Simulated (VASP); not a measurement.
Crystal: MoH3.

```
CELL_PARAMETERS angstrom
1.54493 -2.91775 0.00000
1.54493 2.91775 0.00000
0.00000 0.00000 4.47791
ATOMIC_POSITIONS crystal
H 0.00000 0.00000 0.39516
H 0.00000 0.00000 0.60484
H 0.00000 0.00000 0.00000
Mo 0.50000 0.50000 0.00000
```

The cell was generated, and may not be a known phase.

| Item | Value |
| --- | --- |
| Program | VASP 6.6.1 |
| Task | relaxation of cell and atoms |
| Functional | PBE |
| Potentials or basis | VASP PAW PBE potentials, release 64 (H, Mo_sv) |
| Cutoff | 500 eV |
| k mesh | 5 × 5 × 3 |
| Occupations | gaussian, width 0.15 eV |
| Spin | no spin polarisation |

At the start: pressure -1.3 GPa; volume 10.09 Å³/atom.

Task: How do energy, volume and symmetry change on relaxing?

Result: Over 27 steps the energy falls by 533.9 meV/atom and the volume is 11.25 Å³/atom (+11.4 %); space group Cmmm (No. 65, to 0.1 Å) before and after.

Step by step:
```tsv
step	energy change (eV)	largest force (eV/Å)	pressure (GPa)	volume (Å³)
1	0.0000	0.0801	-1.33	40.37
2	-0.4692	0.3971	-7.54	39.74
3	-0.6947	0.5048	-10.61	39.06
4	-1.0286	0.7830	-13.54	37.23
5	-1.4087	0.2099	-7.96	34.62
6	-1.5480	0.3890	-1.49	32.85
7	-1.3880	2.1806	20.33	29.29
8	-1.5680	0.7071	2.16	32.08
9	-1.6472	0.3415	3.14	32.01
10	-1.6515	0.7981	4.06	31.96
11	-1.6532	0.6649	3.73	31.98
12	-1.7016	0.6022	3.94	32.56
13	-1.8053	0.1744	5.17	34.29
14	-1.9140	2.2834	8.89	37.61
15	-1.9266	2.2424	8.70	37.83
16	-1.9608	2.1415	8.16	38.47
17	-2.0126	2.0082	7.30	39.76
18	-2.0590	1.8825	6.24	42.32
19	-1.9600	2.1435	4.60	47.34
20	-2.0429	2.2426	6.27	43.43
21	-2.0902	1.2447	4.81	43.63
22	-2.1213	0.2751	2.27	44.02
23	-2.1214	0.2129	2.38	44.00
24	-2.1258	0.1835	1.93	44.16
25	-2.1340	0.0942	0.65	44.66
26	-2.1291	0.0879	-1.65	45.66
27	-2.1354	0.0350	-0.14	44.99
```

Final structure:
```yaml
crystal:
  lattice:
    - [1.84210, -1.91946, 0.00000]
    - [1.84210, 1.91946, 0.00000]
    - [0.00000, 0.00000, 6.36169]
  atoms:
    - { symbol: H, position: [0.00000, 0.00000, 0.44058] }
    - { symbol: H, position: [0.00000, 0.00000, 0.55942] }
    - { symbol: H, position: [0.00000, 0.00000, 0.00000] }
    - { symbol: Mo, position: [0.50000, 0.50000, 0.00000] }
```

Caveat: the k points lie up to 0.47 Å⁻¹ apart in the final cell, too coarse for converged energies and pressures of a metal; a cell axis changed by over 15 % at a fixed basis, so the end point is rough; an odd number of electrons without spin polarisation forces a metal; a magnetic or distorted state may lie lower; the relaxation stopped at a loose force limit of 0.08 eV/Å, so its end isn't a converged minimum.

The PBE cell relaxation behind this (4 atoms in its input) took 3.2 min (wall time) on one MPI rank of Intel Xeon 8481C. Launch command: `mpirun -np 1 vasp_std > vasp.out`. The host was shared, so the time is rough.
